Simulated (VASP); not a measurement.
# TiSi16 (a cell with a defect) in VASP: further runs

Runs on TiSi16 (a cell with a defect). Level: PBEsol. Tasks: single point.

Everything below comes from runs of VASP 6.6.1. Logs are shortened: lines on timing, memory, paths and dates and some standing lists are left out, and cuts for length are marked.

**1. The cell of the first run**

The cell holds a defect, 17 atoms: a = 7.679 Å, b = 7.679 Å, c = 7.679 Å, α = 60.00°, β = 60.00°, γ = 60.00°.

**2. Single point, PBEsol**

File INCAR:

```
SYSTEM = TiSi16
ALGO = Normal
EDIFF = 1E-7
ENCUT = 520
GGA = PS
ISIF = 2
ISMEAR = -1
LASPH = .True.
LCHARG = .False.
LREAL = Auto
LWAVE = .False.
NBANDS = 52
NELM = 60
PREC = Accurate
SIGMA = 0.02
```

File KPOINTS:

```
k-points
0
Gamma
  2 2 2
  0 0 0
```

File POSCAR:

```
TiSi16
1.0
    0.0000000000      5.4300000000      5.4300000000
    5.4300000000      0.0000000000      5.4300000000
    5.4300000000      5.4300000000      0.0000000000
Si Ti
16 1
Direct
   -0.0010140884     -0.0114697053     -0.0023794659
    0.1319323204      0.1043452118      0.1313623389
   -0.0006669429     -0.0121479742      0.5141050645
    0.1180736648      0.1319451197      0.6244314917
    0.0104496317      0.4661192449      0.0113153775
    0.1215471455      0.6103233886      0.1200473297
   -0.0188540516      0.5064686004      0.5055986188
    0.1223435543      0.6092674954      0.6472472376
    0.5143858195     -0.0125662983     -0.0012810313
    0.6253812155      0.1313259669      0.1173346225
    0.4884478821      0.0347725599      0.4877858195
    0.6256597606      0.1306628913      0.6251199816
    0.5057248619      0.5057988950     -0.0192497238
    0.6465754144      0.6080293738      0.1225579190
    0.5061083794      0.5050792818      0.5069343462
    0.6119481584      0.6629299263      0.6119214549
    0.2590899632      0.7215343462      0.2592625230
```

Potentials or basis: VASP PAW PBE potentials, release 64 (Si, Ti_sv).

Command:

```bash
> cat potpaw_PBE.64/Si/POTCAR potpaw_PBE.64/Ti_sv/POTCAR > POTCAR
> mpirun -np 1 vasp_std > vasp.out
```

OUTCAR:

```text
SYSTEM = TiSi16
   EDIFF = 1E-7
   ENCUT = 520
   GGA = PS
   ISIF = 2
   ISMEAR = -1
   LASPH = .True.
   LREAL = Auto
   NELM = 60
   PREC = Accurate

 ion  position               nearest neighbor table
   1  0.999  0.989  0.998-   4 2.34  10 2.35   6 2.37   2 2.40  17 2.83
   2  0.132  0.104  0.131-   5 2.27   9 2.40   1 2.40  17 2.40   3 2.40
   3  0.999  0.988  0.514-   4 2.34  12 2.35   8 2.37   2 2.40  17 2.83
   4  0.118  0.132  0.624-  11 2.33   1 2.34   3 2.34   7 2.35
   5  0.010  0.466  0.011-   2 2.27  14 2.29   8 2.29   6 2.29
   6  0.122  0.610  0.120-   5 2.29   1 2.37  13 2.41   7 2.42  17 2.44
   7  0.981  0.506  0.506-  16 2.33   4 2.35   6 2.42   8 2.42  17 2.69
   8  0.122  0.609  0.647-   5 2.29   3 2.37  15 2.41   7 2.42  17 2.44
   9  0.514  0.987  0.999-  10 2.35  12 2.35  14 2.38   2 2.40  17 2.83
  10  0.625  0.131  0.117-  11 2.33   9 2.35   1 2.35  13 2.35
  11  0.488  0.035  0.488-   4 2.33  10 2.33  12 2.33  16 2.33
  12  0.626  0.131  0.625-  11 2.33   9 2.35   3 2.35  15 2.35
  13  0.506  0.506  0.981-  16 2.32  10 2.35   6 2.41  14 2.42  17 2.69
  14  0.647  0.608  0.123-   5 2.29   9 2.38  15 2.42  13 2.42  17 2.43
  15  0.506  0.505  0.507-  16 2.32  12 2.35   8 2.41  14 2.42  17 2.70
  16  0.612  0.663  0.612-  15 2.32  13 2.32   7 2.33  11 2.33
  17  0.259  0.722  0.259-   2 2.40  14 2.43   8 2.44   6 2.44   7 2.69  13 2.69  15 2.70   3 2.83
                             9 2.83   1 2.83

  LATTYP: Found a face centered cubic cell.
 ALAT       =    10.8600000000

  Lattice vectors:

 A1 = (   0.0000000000,   5.4300000000,   5.4300000000)
 A2 = (   5.4300000000,   0.0000000000,   5.4300000000)
 A3 = (   5.4300000000,   5.4300000000,   0.0000000000)

Analysis of symmetry for initial positions (statically):
=====================================================================
 Subroutine PRICEL returns:
 Original cell was already a primitive cell.

 Routine SETGRP: Setting up the symmetry group for a
 face centered cubic supercell.

 Subroutine GETGRP returns: Found  1 space group operations
 (whereof  1 operations were pure point group operations)
 out of a pool of 48 trial point group operations.

The static configuration has the point symmetry C_1 .

Analysis of symmetry for dynamics (positions and initial velocities):
=====================================================================
 Subroutine PRICEL returns:
 Original cell was already a primitive cell.

 Routine SETGRP: Setting up the symmetry group for a
 face centered cubic supercell.

 Subroutine GETGRP returns: Found  1 space group operations
 (whereof  1 operations were pure point group operations)
 out of a pool of 48 trial point group operations.

The dynamic configuration has the point symmetry C_1 .

[... 120 lines left out ...]
   TEBEG  =    0.0;   TEEND  =   0.0 temperature during run
   PSTRESS=    0.0 pullay stress
   NELECT =      76.0000    total number of electrons
   NUPDOWN=      -1.0000    fix difference up-down
   EMIN   =  10.00;   EMAX   =-10.00  energy-range for DOS
   EFERMI =   0.00;   METHOD = LEGACY
   ISMEAR =    -1;   SIGMA  =   0.02  broadening in eV -4-tet -1-fermi 0-gaus
   EFERMI_NEDOS =   21; number of points for ismear=-14 and -15
   IALGO  =     38    algorithm
   IMIX   =      4    mixing-type and parameters
     AMIX     =   0.40;   BMIX     =  1.00
     AMIX_MAG =   1.60;   BMIX_MAG =  1.00
  volume/ion in A,a.u.               =      18.84       127.11
  Fermi-wavevector in a.u.,A,eV,Ry     =   1.013607  1.915439 13.978610  1.027399
  Thomas-Fermi vector in A             =   2.146786
   LORBIT       =      0    0 simple, 1 ext, 2 COOP (PROOUT), +10 PAW based schemes
   GGA     = PS    functional components
   LHFCALC =     F    Hartree Fock is set to
   AEXX    =    0.0000 exact exchange contribution
   IVDW    =     0    specifies the selected vdW correction
   LEPSILON=     F    determine dielectric tensor
   LRPA    =     F    only Hartree local field effects (RPA)
 non-spin polarized calculation
  energy-cutoff  :      520.00
  volume of cell :      320.21
 maximum number of plane-waves:      8646
 NGX is ok and might be reduce to    60

 number of electron      75.9999999 magnetization

 Free energy of the ion-electron system (eV)
  ---------------------------------------------------
  ext. energy  EPLUGINS =         0.00000000
  ---------------------------------------------------
  free energy    TOTEN  =       -98.20324191 eV

  energy without entropy =      -98.17888468  energy(sigma->0) =      -98.19106329

 E-fermi :   6.7757     XC(G=0):  -9.8877

 val. band max:        6.7746611085   @ k =   0.5000   0.0000   0.0000
 cond. band min:       6.7850776086   @ k =   0.5000   0.0000   0.5000
 fundamental gap:      0.0104165001
 Fermi energy:         6.7757490922

 k-point     1 :       0.0000    0.0000    0.0000
  band No.  band energies     occupation
      1     -49.7309      2.00000
      2     -26.2186      2.00000
      3     -26.2044      2.00000
      4     -26.1984      2.00000
      5      -5.7775      2.00000
      6      -3.5571      2.00000
[... 413 lines left out ...]
     49       9.7404      0.00000
     50      10.3831      0.00000
 [bands above 50 left out]

------------------------ aborting loop because EDIFF is reached ----------------------------------------

  FORCE on cell =-STRESS in cart. coord.  units (eV):
  Direction    XX          YY          ZZ          XY          YZ          ZX
  --------------------------------------------------------------------------------------
  -------------------------------------------------------------------------------------
  Total        3.5299023      3.4421702      3.6204070      0.0091915      0.0803238     -0.0955141
  in kB       17.6621588     17.2231841     18.1150064      0.0459904      0.4019068     -0.4779127
  external PRESSURE =      17.6667831 kB  Pullay stress =       0.0000000 kB

 VOLUME and BASIS-vectors are now :
 -----------------------------------------------------------------------------
  energy-cutoff  :      520.00
  volume of cell :      320.21
      direct lattice vectors                 reciprocal lattice vectors
     0.000000000  5.430000000  5.430000000    -0.092081031  0.092081031  0.092081031
     5.430000000  0.000000000  5.430000000     0.092081031 -0.092081031  0.092081031
     5.430000000  5.430000000  0.000000000     0.092081031  0.092081031 -0.092081031

 POSITION                                       TOTAL-FORCE (eV/Angst)
 -----------------------------------------------------------------------------------
     10.78480     10.84157     10.79221         0.014128      0.018650      0.006968
      1.27989      1.42969      1.28299         0.116696     -0.117089      0.099862
      8.15563      8.21797     10.79042        -0.016819     -0.014957      0.008803
      4.10712      4.03180      1.35760        -0.054888      0.055681     -0.009152
      2.59247      0.11818      2.58777         0.087685     -0.086504      0.094236
      3.96591      1.31186      3.97406         0.008381      0.118011     -0.007233
[... 9 lines left out ...]
      6.92244      6.64561      6.92259        -0.080151      0.080163     -0.072763
      5.32573      2.81465      5.32479         0.292059     -0.290426      0.282915
 -----------------------------------------------------------------------------------
    total drift:                                0.002879     -0.001355     -0.002101

  FREE ENERGIE OF THE ION-ELECTRON SYSTEM (eV)
  ---------------------------------------------------
  free  energy   TOTEN  =       -98.2032419112 eV

  energy  without entropy=      -98.1788846778  energy(sigma->0) =      -98.19106329
```

OSZICAR:

```text
N       E                     dE             d eps       ncg     rms          rms(c)
DAV:   1     0.335360608609E+03    0.33536E+03   -0.30842E+04   848   0.126E+03
DAV:   2    -0.637730498932E+02   -0.39913E+03   -0.37974E+03   952   0.247E+02
DAV:   3    -0.989810710213E+02   -0.35208E+02   -0.34051E+02  1216   0.661E+01
DAV:   4    -0.101404603615E+03   -0.24235E+01   -0.23963E+01  1280   0.153E+01
DAV:   5    -0.101464830625E+03   -0.60227E-01   -0.60058E-01  1088   0.226E+00    0.191E+01
DAV:   6    -0.100394371944E+03    0.10705E+01   -0.15809E+01  1136   0.198E+01    0.142E+01
DAV:   7    -0.990779589292E+02    0.13164E+01   -0.20117E+01  1128   0.232E+01    0.945E+00
DAV:   8    -0.983043989488E+02    0.77356E+00   -0.15025E+00  1016   0.575E+00    0.289E+00
DAV:   9    -0.982022795872E+02    0.10212E+00   -0.47680E-01  1288   0.288E+00    0.587E-01
DAV:  10    -0.982027483918E+02   -0.46880E-03   -0.20940E-02  1044   0.544E-01    0.430E-01
DAV:  11    -0.982033140804E+02   -0.56569E-03   -0.35020E-03   984   0.242E-01    0.208E-01
DAV:  12    -0.982032304923E+02    0.83588E-04   -0.99699E-04  1092   0.156E-01    0.511E-02
DAV:  13    -0.982032414287E+02   -0.10936E-04   -0.65586E-05   960   0.372E-02    0.200E-02
DAV:  14    -0.982032413456E+02    0.83151E-07   -0.17474E-05  1088   0.161E-02    0.582E-03
DAV:  15    -0.982032420626E+02   -0.71700E-06   -0.14612E-06   968   0.431E-03    0.250E-03
DAV:  16    -0.982032418974E+02    0.16512E-06   -0.17515E-07   664   0.164E-03    0.141E-03
DAV:  17    -0.982032419112E+02   -0.13804E-07   -0.85158E-08   536   0.106E-03
   1 F= -.98203242E+02 E0= -.98191063E+02  d E =-.243572E-01
```

stdout:

```text
POSCAR found type information on POSCAR SiTi
 POSCAR found :  2 types and      17 ions
 scaLAPACK will be used
 -----------------------------------------------------------------------------
|                                                                             |
|                                                                             |
|     You enforced a specific xc type in the INCAR file but a different       |
|     I HOPE YOU KNOW WHAT YOU ARE DOING!                                     |
|                                                                             |
 -----------------------------------------------------------------------------

 LDA part: xc-table for (Slater+PW92), standard interpolation
 POSCAR, INCAR and KPOINTS ok, starting setup
 FFT: planning ... GRIDC
 FFT: planning ... GRID_SOFT
 FFT: planning ... GRID
 WAVECAR not read
 entering main loop
```

It took 6 min on 1 thread of Intel Xeon Platinum 8259CL at 2.50GHz (Skylake/Cascade Lake), shared host; peak memory 0.5 GiB.

Results:

| Quantity | Value |
| --- | --- |
| Free energy | -98.2032 eV |
| Pressure | 1.8 GPa |
| Largest force | 0.500 eV/Å |
| Band gap on the k mesh | zero (bands 38 and 39 overlap by 0.31 eV) |

Forces on the atoms (eV/Å):
```
Si   0.014  0.019  0.007
Si   0.117 -0.117  0.100
Si  -0.017 -0.015  0.009
Si  -0.055  0.056 -0.009
Si   0.088 -0.087  0.094
Si   0.008  0.118 -0.007
Si  -0.054  0.058  0.025
Si  -0.118 -0.018 -0.007
Si   0.005 -0.004 -0.014
Si  -0.018  0.054 -0.053
Si  -0.091  0.094 -0.086
Si  -0.053  0.018 -0.054
Si   0.021  0.068 -0.048
Si   0.004 -0.013 -0.120
Si  -0.063 -0.019 -0.047
Si  -0.080  0.080 -0.073
Ti   0.292 -0.290  0.283
```

Levels at points of the mesh, in eV from the Fermi level:
```
           k point  band 35  band 36  band 37  band 38  band 39  band 40
(0.00, 0.00, 0.00)    -0.94    -0.94    -0.44    -0.31    -0.30    -0.05
(0.50, 0.00, 0.00)    -1.28    -1.23    -0.20     0.00     0.27     0.39
(0.00, 0.50, 0.00)    -1.25    -1.25    -0.33    -0.09    -0.07     0.56
(0.00, 0.00, 0.50)    -1.28    -1.23    -0.20     0.01     0.26     0.39
(0.50, 0.50, 0.50)    -1.28    -1.23    -0.20     0.01     0.26     0.39
(0.50, 0.50, 0.00)    -1.87    -1.74    -0.62     0.02     0.56     0.72
(0.00, 0.50, 0.50)    -1.87    -1.74    -0.62     0.01     0.56     0.70
(0.50, 0.00, 0.50)    -1.87    -1.73    -0.61     0.01     0.56     0.70
```

Caveat: the k points lie up to 0.50 Å⁻¹ apart; the PAW data sets were made with another functional, which shifts forces and pressure a little.

(Continued in part 2 of 3.)

The gap in the log of VASP goes by the Fermi energy; the results here count the filled bands.